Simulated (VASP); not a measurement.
# BiIr in VASP: a series of runs

Runs on BiIr. Level: r2SCAN. Tasks: single point.

Everything below comes from runs of VASP 6.6.1. Logs are shortened: lines on timing, memory, paths and dates and some standing lists are left out, and cuts for length are marked.

## Step 1: The cell of the first run

Symmetry: I-4m2, No. 119, tetragonal system. Conventional cell: a = 4.296 Å, b = 4.296 Å, c = 6.015 Å, α = 90.00°, β = 90.00°, γ = 90.00°. Ir (site symmetry -4m2) has 4 Bi at 2.62 Å within 3.5 Å. Bi (site symmetry -4m2) has 4 Ir at 2.62 Å within 3.5 Å.

## Step 2: Single point, r2SCAN

The input, POSCAR:

```
BiIr
1.0
    0.0000000000      3.0076569993      3.0380373730
    3.0380373730      0.0000000000      3.0380373730
    3.0380373730      3.0076569993      0.0000000000
Ir Bi
1 1
Direct
    0.0000000000      0.0000000000      0.0000000000
    0.2500000000      0.2500000000      0.2500000000
```

The input, INCAR.step1:

```
PREC = Accurate
ENCUT = 520
ISMEAR = 0
SIGMA = 0.05
LREAL = False
LASPH = True
NELM = 80
NBANDS = 19
GGA = PE
ALGO = Normal
EDIFF = 1E-4
LWAVE = True
LCHARG = False
```

The input, INCAR.step2:

```
PREC = Accurate
ENCUT = 520
EDIFF = 1E-6
ISMEAR = 0
SIGMA = 0.05
LREAL = False
LASPH = True
NELM = 80
ALGO = Normal
ISIF = 2
LWAVE = False
LCHARG = False
METAGGA = R2SCAN
LMIXTAU = True
NBANDS = 19
ISTART = 1
```

The input, KPOINTS:

```
regular mesh
0
Gamma
  10 10 10
```

Potentials or basis: VASP PAW PBE potentials, release 64 (Ir, Bi_d).

Launch:

```
$ cat potpaw_PBE.64/Ir/POTCAR potpaw_PBE.64/Bi_d/POTCAR > POTCAR
$ cp INCAR.step1 INCAR
$ mpirun -np 1 vasp_std > vasp.out
$ cp INCAR.step2 INCAR
$ mpirun -np 1 vasp_std > vasp.out
```

OUTCAR:

```text
PREC = Accurate
   ENCUT = 520
   EDIFF = 1E-6
   ISMEAR = 0
   LREAL = False
   LASPH = True
   NELM = 80
   ISIF = 2
   METAGGA = R2SCAN
   ISTART = 1

 ion  position               nearest neighbor table
   1  0.000  0.000  0.000-   2 2.62   2 2.62   2 2.62   2 2.62
   2  0.250  0.250  0.250-   1 2.62   1 2.62   1 2.62   1 2.62

  LATTYP: Found a body centered tetragonal cell.
 ALAT       =     4.2964336559
 C/A-ratio  =     1.4000714268

  Lattice vectors:

 A1 = (   0.0000000000,  -3.0076569993,   3.0380373730)
 A2 = (   0.0000000000,  -3.0076569993,  -3.0380373730)
 A3 = (   3.0380373730,   3.0076569993,   0.0000000000)

Analysis of symmetry for initial positions (statically):
=====================================================================
 Subroutine PRICEL returns:
 Original cell was already a primitive cell.

 Routine SETGRP: Setting up the symmetry group for a
 body centered tetragonal supercell.

 Subroutine GETGRP returns: Found  8 space group operations
 (whereof  8 operations were pure point group operations)
 out of a pool of 16 trial point group operations.

The static configuration has the point symmetry D_2d.

Analysis of symmetry for dynamics (positions and initial velocities):
=====================================================================
 Subroutine PRICEL returns:
 Original cell was already a primitive cell.

 Routine SETGRP: Setting up the symmetry group for a
 body centered tetragonal supercell.

 Subroutine GETGRP returns: Found  8 space group operations
 (whereof  8 operations were pure point group operations)
 out of a pool of 16 trial point group operations.

The dynamic configuration has the point symmetry D_2d.

 Subroutine INISYM returns: Found  8 space group operations
 (whereof  8 operations are pure point group operations),
 and found     1 'primitive' translations

----------------------------------------------------------------------------------------

                                     Primitive cell

  volume of cell :      55.5194

  direct lattice vectors                    reciprocal lattice vectors
     0.000000000  3.007656999  3.038037373    -0.164579937  0.166242361  0.164579937
     3.038037373  0.000000000  3.038037373     0.164579937 -0.166242361  0.164579937
     3.038037373  3.007656999  0.000000000     0.164579937  0.166242361 -0.164579937

  length of vectors
     4.275005463  4.296433656  4.275005463     0.286023835  0.286023835  0.286023835

  position of ions in fractional coordinates (direct lattice)
     0.000000000  0.000000000  0.000000000
     0.250000000  0.250000000  0.250000000

  ion indices of the primitive-cell ions
   primitive index   ion index
                 1           1
                 2           2

----------------------------------------------------------------------------------------

 KPOINTS: regular mesh

Automatic generation of k-mesh.
 Grid dimensions read from file:
 generate k-points for:   10   10   10

 Generating k-lattice:

  Cartesian coordinates                     Fractional coordinates (reciprocal lattice)
    -0.016457994  0.016624236  0.016457994     0.100000000  0.000000000 -0.000000000
     0.016457994 -0.016624236  0.016457994     0.000000000  0.100000000  0.000000000
     0.016457994  0.016624236 -0.016457994    -0.000000000  0.000000000  0.100000000

  Length of vectors
     0.028602383  0.028602383  0.028602383

  Shift w.r.t. Gamma in fractional coordinates (k-lattice)
     0.000000000  0.000000000  0.000000000

 Subroutine IBZKPT returns following result:
 ===========================================

 Found    102 irreducible k-points:

 Following reciprocal coordinates:
            Coordinates               Weight
  0.000000  0.000000  0.000000      1.000000
  0.100000  0.000000 -0.000000      8.000000
  0.200000  0.000000 -0.000000      8.000000
  0.300000  0.000000 -0.000000      8.000000
  0.400000  0.000000 -0.000000      8.000000
  0.500000  0.000000 -0.000000      4.000000
[... 16 lines left out ...]
  0.300000  0.300000  0.000000      4.000000
  0.400000  0.300000  0.000000     16.000000
 [... further k-points ...]
   k-points           NKPTS =    102   k-points in BZ     NKDIM =    102   number of bands    NBANDS=     19
   number of dos      NEDOS =    301   number of ions     NIONS =      2
   total plane-waves  NPLWV =  32768
   dimension x,y,z NGX =    32 NGY =   32 NGZ =   32
   dimension x,y,z NGXF=    64 NGYF=   64 NGZF=   64
   ions per type =               1   1
   NGX,Y,Z   is equivalent  to a cutoff of  12.44, 12.38, 12.44 a.u.
   NGXF,Y,Z  is equivalent  to a cutoff of  24.89, 24.76, 24.89 a.u.
 SYSTEM =  unknown system
   PREC   = accura    normal or accurate (medium, high low for compatibility)
   ISTART =      1    job   : 0-new  1-cont  2-samecut
   ICHARG =      0    charge: 1-file 2-atom 10-const
   ISPIN  =      1    spin polarized calculation?
   LNONCOLLINEAR =      F non collinear calculations
   LSORBIT =      F    spin-orbit coupling
   LASPH  =      T    aspherical Exc in radial PAW
   ENCUT  =  520.0 eV  38.22 Ry    6.18 a.u.   7.95  7.99  7.95*2*pi/ulx,y,z
   NELM   =     80;   NELMIN=  2; NELMDL=  0     # of ELM steps
   EDIFF  = 0.1E-05   stopping-criterion for ELM
   LREAL  =      F    real-space projection
   EDIFFG = 0.1E-04   stopping-criterion for IOM
   NSW    =      0    number of steps for IOM
   IBRION =     -1    ionic relax: 0-MD 1-quasi-New 2-CG
   NFREE  =      0    steps in history (QN), initial steepest desc. (CG)
   ISIF   =      2    stress and relaxation
   ISYM   =      2    0-nonsym 1-usesym 2-fastsym
   POTIM  = 0.5000    time-step for ionic-motion
   TEBEG  =    0.0;   TEEND  =   0.0 temperature during run
   PSTRESS=    0.0 pullay stress
   NELECT =      24.0000    total number of electrons
   NUPDOWN=      -1.0000    fix difference up-down
   EMIN   =  10.00;   EMAX   =-10.00  energy-range for DOS
   EFERMI =   0.00;   METHOD = LEGACY
   ISMEAR =     0;   SIGMA  =   0.05  broadening in eV -4-tet -1-fermi 0-gaus
   EFERMI_NEDOS =   21; number of points for ismear=-14 and -15
   IALGO  =     38    algorithm
   IMIX   =      4    mixing-type and parameters
     AMIX     =   0.40;   BMIX     =  1.00
     AMIX_MAG =   1.60;   BMIX_MAG =  1.00
  volume/ion in A,a.u.               =      27.76       187.33
  Fermi-wavevector in a.u.,A,eV,Ry     =   1.237838  2.339174 20.847423  1.532242
  Thomas-Fermi vector in A             =   2.372388
   LORBIT       =      0    0 simple, 1 ext, 2 COOP (PROOUT), +10 PAW based schemes
   METAGGA = R2SCAN    functional components
   LHFCALC =     F    Hartree Fock is set to
   AEXX    =    0.0000 exact exchange contribution
   IVDW    =     0    specifies the selected vdW correction
   LEPSILON=     F    determine dielectric tensor
   LRPA    =     F    only Hartree local field effects (RPA)
 non-spin polarized calculation
 Gauss-broadening in eV      SIGMA  =   0.05
  energy-cutoff  :      520.00
  volume of cell :       55.52
 maximum number of plane-waves:      1523
   NGX = 15   NGY = 15   NGZ = 15

 number of electron      23.9999996 magnetization

 Free energy of the ion-electron system (eV)
  ---------------------------------------------------
  ext. energy  EPLUGINS =         0.00000000
  ---------------------------------------------------
  free energy    TOTEN  =      -109.59880352 eV

  energy without entropy =     -109.59707011  energy(sigma->0) =     -109.59793681

 E-fermi :   5.5313     XC(G=0): -10.8710

 val. band max:        5.5297111593   @ k =   0.4000   0.3000   0.1000
 cond. band min:       5.5331342971   @ k =   0.3000   0.0000  -0.0000
 fundamental gap:      0.0034231378
 Fermi energy:         5.5313164785

 k-point     1 :       0.0000    0.0000    0.0000
  band No.  band energies     occupation
      1     -17.8183      2.00000
      2     -17.8183      2.00000
      3     -17.8176      2.00000
      4     -17.7610      2.00000
      5     -17.7606      2.00000
      6      -7.1220      2.00000
[... 11 lines left out ...]
     18      12.6527      0.00000
     19      14.2516      0.00000

 k-point     2 :       0.1000    0.0000   -0.0000
  band No.  band energies     occupation
      1     -17.8197      2.00000
      2     -17.8182      2.00000
      3     -17.8177      2.00000
      4     -17.7603      2.00000
      5     -17.7598      2.00000
      6      -7.0352      2.00000
[... 11 lines left out ...]
     18      13.0123      0.00000
     19      15.1774      0.00000

 k-point     3 :       0.2000    0.0000   -0.0000
  band No.  band energies     occupation
      1     -17.8239      2.00000
      2     -17.8176      2.00000
      3     -17.8174      2.00000
      4     -17.7586      2.00000
      5     -17.7577      2.00000
      6      -6.7954      2.00000
[... 11 lines left out ...]
     18      13.6268      0.00000
     19      15.2555      0.00000

 k-point     4 :       0.3000    0.0000   -0.0000
  band No.  band energies     occupation
      1     -17.8292      2.00000
      2     -17.8166      2.00000
      3     -17.8166      2.00000
      4     -17.7567      2.00000
      5     -17.7555      2.00000
      6      -6.4683      2.00000
[... 11 lines left out ...]
     18      14.0848      0.00000
     19      15.3841      0.00000

 k-point     5 :       0.4000    0.0000   -0.0000
  band No.  band energies     occupation
      1     -17.8335      2.00000
      2     -17.8157      2.00000
      3     -17.8155      2.00000
      4     -17.7554      2.00000
      5     -17.7538      2.00000
      6      -6.1721      2.00000
[... 11 lines left out ...]
     18      14.1946      0.00000
     19      16.7467      0.00000
[... 334 lines left out ...]
      2     -17.8207      2.00000
      3     -17.8162      2.00000
      4     -17.7544      2.00000
      5     -17.7530      2.00000
      6      -6.0710      2.00000
[... 11 lines left out ...]
     18      15.1738      0.00000
     19      17.1107      0.00000

 k-point    22 :      -0.2000    0.2000    0.0000
  band No.  band energies     occupation
      1     -17.8280      2.00000
      2     -17.8182      2.00000
      3     -17.8175      2.00000
      4     -17.7563      2.00000
      5     -17.7541      2.00000
      6      -6.3532      2.00000
[... 11 lines left out ...]
     18      14.2452      0.00000
     19      16.4527      0.00000

 k-point    23 :       0.3000    0.3000    0.0000
  band No.  band energies     occupation
      1     -17.8397      2.00000
      2     -17.8128      2.00000
      3     -17.8122      2.00000
      4     -17.7618      2.00000
      5     -17.7482      2.00000
      6      -6.2412      2.00000
[... 11 lines left out ...]
     18      16.4141      0.00000
     19      16.5916      0.00000

 k-point    24 :       0.4000    0.3000    0.0000
  band No.  band energies     occupation
      1     -17.8423      2.00000
      2     -17.8130      2.00000
      3     -17.8115      2.00000
      4     -17.7616      2.00000
      5     -17.7461      2.00000
      6      -6.0007      2.00000
[... 11 lines left out ...]
     18      16.9403      0.00000
     19      18.2023      0.00000

 [... further k-points ...]

------------------------ aborting loop because EDIFF is reached ----------------------------------------

  FORCE on cell =-STRESS in cart. coord.  units (eV):
  Direction    XX          YY          ZZ          XY          YZ          ZX
  --------------------------------------------------------------------------------------
  -------------------------------------------------------------------------------------
  Total        0.4598987      0.4751069      0.4598987      0.0000000      0.0000000      0.0000000
  in kB       13.2717507     13.7106294     13.2717507      0.0000000      0.0000000      0.0000000
  external PRESSURE =      13.4180436 kB  Pullay stress =       0.0000000 kB

 VOLUME and BASIS-vectors are now :
 -----------------------------------------------------------------------------
  energy-cutoff  :      520.00
  volume of cell :       55.52
      direct lattice vectors                 reciprocal lattice vectors
     0.000000000  3.007656999  3.038037373    -0.164579937  0.166242361  0.164579937
     3.038037373  0.000000000  3.038037373     0.164579937 -0.166242361  0.164579937
     3.038037373  3.007656999  0.000000000     0.164579937  0.166242361 -0.164579937

 POSITION                                       TOTAL-FORCE (eV/Angst)
 -----------------------------------------------------------------------------------
      0.00000      0.00000      0.00000         0.000000      0.000000      0.000000
      1.51902      1.50383      1.51902        -0.000000     -0.000000     -0.000000
 -----------------------------------------------------------------------------------
    total drift:                                0.000000      0.000000      0.000000

  FREE ENERGIE OF THE ION-ELECTRON SYSTEM (eV)
  ---------------------------------------------------
  free  energy   TOTEN  =      -109.5988035186 eV

  energy  without entropy=     -109.5970701112  energy(sigma->0) =     -109.59793681
```

Wall time 1.7 min (1 thread of Intel Xeon 6975P-C (Granite Rapids), shared host); peak memory 0.26 GiB.

What came out:

- Free energy: -109.5988 eV
- Pressure: 1.3 GPa
- Band gap on the k mesh: zero (bands 12 and 13 overlap by 3.43 eV)

Caveat: the PAW data sets were made with another functional, which shifts forces and pressure a little; spin-orbit coupling is left out, which moves the levels of the heavy elements.

## Step 3: Single point, r2SCAN

This run uses another cell than the first one, of 28.04 Å³/atom.

The input, POSCAR:

```
BiIr
1.0
    0.0000000000      3.0380373730      3.0380373730
    3.0380373730      0.0000000000      3.0380373730
    3.0380373730      3.0380373730      0.0000000000
Ir Bi
1 1
Direct
    0.0000000000      0.0000000000      0.0000000000
    0.2500000000      0.2500000000      0.2500000000
```

The input, INCAR.step1:

```
SYSTEM = BiIr
ALGO     = Normal         ! electronic algorithm
EDIFF    = 1E-4           ! SCF threshold, eV
ENCUT    = 520            ! plane-wave cutoff, eV
GGA      = PE             ! functional
ISMEAR   = 0              ! smearing method
LASPH    = .TRUE.         ! aspherical terms in the spheres
LCHARG   = .FALSE.        ! write CHGCAR
LREAL    = .FALSE.        ! projectors in reciprocal space
LWAVE    = .TRUE.         ! write WAVECAR
NBANDS   = 19             ! bands
NELM     = 80             ! most SCF steps
PREC     = Accurate       ! precision mode
SIGMA    = 0.05           ! smearing width, eV
```

The input, INCAR.step2:

```
SYSTEM = BiIr
ALGO     = Normal         ! electronic algorithm
EDIFF    = 1E-7           ! SCF threshold, eV
ENCUT    = 520            ! plane-wave cutoff, eV
ISIF     = 2              ! what is computed and relaxed
ISMEAR   = 0              ! smearing method
ISTART   = 1            
LASPH    = .TRUE.         ! aspherical terms in the spheres
LCHARG   = .FALSE.        ! write CHGCAR
LMIXTAU  = .TRUE.       
LREAL    = .FALSE.        ! projectors in reciprocal space
LWAVE    = .FALSE.        ! write WAVECAR
METAGGA  = R2SCAN         ! meta-GGA
NBANDS   = 19             ! bands
NELM     = 80             ! most SCF steps
PREC     = Accurate       ! precision mode
SIGMA    = 0.05           ! smearing width, eV
```

The input, KPOINTS:

```
k-points
0
G
  15 15 15
  0 0 0
```

Potentials or basis: VASP PAW PBE potentials, release 64 (Ir, Bi_d).

Launch:

```
$ cat potpaw_PBE.64/Ir/POTCAR potpaw_PBE.64/Bi_d/POTCAR > POTCAR
$ cp INCAR.step1 INCAR
$ mpirun -np 1 vasp_std > vasp.out
$ cp INCAR.step2 INCAR
$ mpirun -np 1 vasp_std > vasp.out
```

Run time: 2.2 min. Hardware: 1 thread of Intel Xeon 6975P-C (Granite Rapids), shared host; peak memory 0.28 GiB.

The run converged. Its results:

```yaml
Free_energy: -109.6035 eV
Pressure: 0.3 GPa
Band_gap_on_the_k_mesh: zero (bands 12 and 13 overlap by 3.43 eV)
```

Levels at points of the mesh, in eV from the Fermi level:
```csv
k point,band 10,band 11,band 12,band 13,band 14,band 15
"(0.00, 0.00, 0.00)",-1.76,-1.76,2.76,5.22,5.22,5.22
```

Caveat: the PAW data sets were made with another functional, which shifts forces and pressure a little; spin-orbit coupling is left out, which moves the levels of the heavy elements.

## Step 4: Single point, r2SCAN (atom 2 (Bi) moved 0.12 Å along y)

POSCAR, as its differences from that of step 3:

```diff
@@ -9,2 +9,2 @@
     0.0000000000      0.0000000000      0.0000000000
-    0.2500000000      0.2500000000      0.2500000000
+    0.2697495925      0.2302504075      0.2697495925
```

The input, INCAR.step1:

```
SYSTEM = BiIr
ALGO     = Normal         ! electronic algorithm
EDIFF    = 1E-4           ! SCF threshold, eV
ENCUT    = 520            ! plane-wave cutoff, eV
GGA      = PE             ! functional
ISMEAR   = 0              ! smearing method
LASPH    = .True.         ! aspherical terms in the spheres
LCHARG   = .False.        ! write CHGCAR
LREAL    = .False.        ! projectors in reciprocal space
LWAVE    = .True.         ! write WAVECAR
NBANDS   = 19             ! bands
NELM     = 60             ! most SCF steps
PREC     = Accurate       ! precision mode
SIGMA    = 0.05           ! smearing width, eV
```

The input, INCAR.step2:

```
SYSTEM = BiIr
ALGO     = Normal         ! electronic algorithm
EDIFF    = 1E-6           ! SCF threshold, eV
ENCUT    = 520            ! plane-wave cutoff, eV
ISIF     = 2              ! what is computed and relaxed
ISMEAR   = 0              ! smearing method
ISTART   = 1            
LASPH    = .True.         ! aspherical terms in the spheres
LCHARG   = .False.        ! write CHGCAR
LMIXTAU  = .True.       
LREAL    = .False.        ! projectors in reciprocal space
LWAVE    = .False.        ! write WAVECAR
METAGGA  = R2SCAN         ! meta-GGA
NBANDS   = 19             ! bands
NELM     = 60             ! most SCF steps
PREC     = Accurate       ! precision mode
SIGMA    = 0.05           ! smearing width, eV
```

The input, KPOINTS:

```
k-points
0
Gamma
  10 10 10
  0 0 0
```

Launch:

```
$ cat potpaw_PBE.64/Ir/POTCAR potpaw_PBE.64/Bi_d/POTCAR > POTCAR
$ cp INCAR.step1 INCAR
$ mpirun -np 1 vasp_std > vasp.out
$ cp INCAR.step2 INCAR
$ mpirun -np 1 vasp_std > vasp.out
```

Run time: 2.8 min. Hardware: 1 thread of Intel Xeon 6975P-C (Granite Rapids), shared host; peak memory 0.32 GiB.

It converged, with:

- Free energy: -109.5230 eV
- Pressure: 1.0 GPa
- Largest force: 1.321 eV/Å
- Band gap on the k mesh: zero (bands 12 and 13 overlap by 3.40 eV)

Forces in eV/Å, atoms in the order of the input:
```
Ir   0.000  1.321  0.000
Bi   0.000 -1.321  0.000
```

Stress tensor (GPa, compression positive):
```
 1.28  0.00 -5.40
 0.00  0.36  0.00
-5.40  0.00  1.28
```

Levels at points of the mesh, in eV from the Fermi level:
```
           k point  band 9  band 10  band 11  band 12  band 13  band 14  band 15  band 16
(0.00, 0.00, 0.00)   -3.52    -1.77    -1.74     2.74     4.99     5.22     5.28     7.08
(0.50, 0.00, 0.00)   -3.21    -1.78    -1.61    -1.49     2.32     2.73     4.22     8.32
(0.00, 0.50, 0.00)   -3.50    -1.73    -1.56    -1.32     2.64     3.02     4.03     8.27
(0.50, 0.50, 0.00)   -2.50    -1.76    -1.66    -1.38     0.03     0.06     5.25     5.62
(0.50, 0.00, 0.50)   -2.27    -1.76    -1.67    -1.42    -0.15     0.17     5.24     5.67
```

Caveat: the cell differs from its parent crystal (atom 2 (Bi) moved 0.12 Å along y); the PAW data sets were made with another functional, which shifts forces and pressure a little; spin-orbit coupling is left out, which moves the levels of the heavy elements.

## Step 5: The runs side by side

| cell | k mesh | gap on the mesh (eV) | pressure (GPa) |
| --- | --- | --- | --- |
| a = 4.275, b = 4.296 Å, angles 59.8, 60.3, 59.8°, 2 atoms, atomic positions A | 10 × 10 × 10 | none | 1.3 |
| a = 4.296 Å, angles 60.0°, 2 atoms, atomic positions A | 15 × 15 × 15 | none | 0.3 |
| a = 4.296 Å, angles 60.0°, 2 atoms, atomic positions B | 10 × 10 × 10 | none | 1.0 |

Alike in all rows: task single point; level r2SCAN; potentials or basis VASP PAW PBE potentials, release 64 (Ir, Bi_d); no spin polarisation; cutoff (eV) 520; smearing gaussian 0.05 eV.

Caveats: the PAW data sets were made with another functional, which shifts forces and pressure a little; spin-orbit coupling is left out, which moves the levels of the heavy elements.

Absolute energies hang on the potentials; compare differences alone.
